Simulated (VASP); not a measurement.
Ni:

```
Ni
1.0
     0.00000    1.71044    1.71044
     1.71044    0.00000    1.71044
     1.71044    1.71044    0.00000
Ni
1
Direct
  0.00000 0.00000 0.00000
```

Base run:

* Program: VASP 6.6.1
* Functional: LDA
* Potentials or basis: VASP PAW LDA potentials, release 64 (Ni)
* Cutoff: 600 eV
* k mesh: 16 × 16 × 16
* Occupations: gaussian, width 1 eV
* Spin: no spin polarisation

Its results: band gap on the k mesh zero (bands 5 and 6 overlap by 1.10 eV); pressure 4.2 GPa.

**Question.** The run is repeated on the same cell with these changes: occupations from gaussian, width 1 eV to methfessel-paxton, width 0.1 eV. What comes out?

**Answer.** Band gap on the k mesh zero (bands 5 and 6 overlap by 1.08 eV); pressure -0.8 GPa.

Caveats: the run has no spin polarisation; the cell stands under pressure (at least some runs); so wide a smearing shifts energies and pressures (at least some runs).

Timing: of two timed runs behind this (LDA single point), the shorter took 15 s of wall time and the longer 37 s, on one MPI rank of Intel Xeon (Emerald Rapids) or Intel Xeon 8481C. Launch command: `mpirun -np 1 vasp_std > vasp.out`. The hosts were shared with other jobs, which can slow a run.
